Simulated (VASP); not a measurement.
**LaLuAs2: single point with PBE**

The system is LaLuAs2.

```
La As Lu
1.0
     4.31175    0.00000    0.00000
     0.00000    4.31175    0.00000
     0.00000    0.00000    6.07118
La As Lu
1 2 1
Direct
  0.00000 0.00000 0.00000
  0.00000 0.00000 0.50000
  0.50000 0.50000 0.00000
  0.50000 0.50000 0.50000
```

```
Program             : VASP 6.6.1
Task                : single point
Functional          : PBE
Potentials or basis : VASP PAW PBE potentials, release 64 (La, As_d, Lu)
Cutoff              : 510 eV
k mesh              : 6 × 6 × 4
Occupations         : fermi-dirac, width 0.02 eV
Spin                : no spin polarisation
```

```yaml
Pressure: -3.6 GPa
Band_gap_on_the_k_mesh: zero (bands 33 and 34 overlap by 0.29 eV)
```

Stress tensor (GPa, compression positive):
```
-3.60  0.00  0.00
 0.00 -3.60  0.00
 0.00  0.00 -3.52
```

Levels at points of the mesh, in eV from the Fermi level:
| k point | band 31 | band 32 | band 33 | band 34 | band 35 | band 36 |
| --- | --- | --- | --- | --- | --- | --- |
| (0.00, 0.00, 0.00) | -0.11 | 0.19 | 0.19 | 0.25 | 1.62 | 1.62 |
| (0.50, 0.00, 0.00) | -1.71 | -1.45 | -1.02 | 2.14 | 2.29 | 2.46 |
| (0.50, 0.50, 0.00) | -0.31 | -0.31 | -0.09 | -0.09 | -0.07 | 1.94 |
| (0.00, 0.00, 0.50) | -0.64 | -0.35 | -0.35 | 0.47 | 0.68 | 2.38 |
| (0.50, 0.00, 0.50) | -1.83 | -1.62 | -1.58 | 2.27 | 2.39 | 2.51 |
| (0.50, 0.50, 0.50) | -1.78 | -1.15 | -1.15 | 2.03 | 2.03 | 2.66 |

Wall time 2.6 min on 1 thread of Intel(R) Xeon(R) Platinum 8259CL CPU @ 2.50GHz (Skylake/Cascade Lake) (shared host), peak memory 0.32 GiB.

Caveat: the cell stands under tension; semilocal functionals underestimate gaps, and a narrow one can read as zero; spin-orbit coupling is left out, which moves the levels of the heavy elements.
